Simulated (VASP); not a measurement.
A run of VASP 6.6.1 is set up as follows.

File INCAR:

```
SYSTEM = InSb
ALGO = Normal
EDIFF = 1E-7
EDIFFG = -0.002
ENCUT = 450
GGA = CA
GGA_COMPAT = .FALSE.
IBRION = 2
ISIF = 2
ISMEAR = 0
LASPH = .TRUE.
LCHARG = .FALSE.
LREAL = .FALSE.
LWAVE = .FALSE.
NELM = 120
NELMIN = 4
NSW = 60
PREC = Accurate
SIGMA = 0.1
```

Contents of KPOINTS:

```
k-points
0
G
  10 10 10
  0 0 0
```

POSCAR

```
InSb
1.0
   -0.0268048575      3.2306953688      3.2575002263
    3.2306953688     -0.0268048575      3.2575002263
    3.2038905114      3.2038905114      0.0000000000
In Sb
1 1
Direct
   -0.0013156641     -0.0013156641      0.0013156641
    0.2513156641      0.2513156641      0.2486843359
```

Potentials or basis: VASP PAW LDA potentials, release 64 (In_d, Sb).

The run is started by

```sh
$ cat potpaw_LDA.64/In_d/POTCAR potpaw_LDA.64/Sb/POTCAR > POTCAR
$ mpirun -np 1 vasp_std > vasp.out
```

Q: What does it give for the energy gained by relaxing?

A: 0.0 meV/atom.

Q: Predict the band gap on the k mesh.

A: 0.10 eV, direct.

Final structure:
```cif
data_structure
_symmetry_space_group_name_H-M 'P 1'
_symmetry_Int_Tables_number 1
_cell_length_a 4.5880
_cell_length_b 4.5880
_cell_length_c 4.5310
_cell_angle_alpha 60.410
_cell_angle_beta 60.410
_cell_angle_gamma 60.272
_cell_volume 67.99
loop_
_atom_site_label
_atom_site_type_symbol
_atom_site_fract_x
_atom_site_fract_y
_atom_site_fract_z
_atom_site_occupancy
In1 In 0.99864 0.99864 0.00136 1
Sb1 Sb 0.25136 0.25136 0.24864 1
```

Caveat: the cell differs from its parent crystal (strained cell); spin-orbit coupling is left out, which moves the levels of the heavy elements. A k mesh can miss the band edges.

Time and hardware: the LDA relaxation behind this (2 atoms in its input) took 87 s on one MPI rank of Intel Xeon 6975P-C. The host was shared with other jobs, which can slow a run.
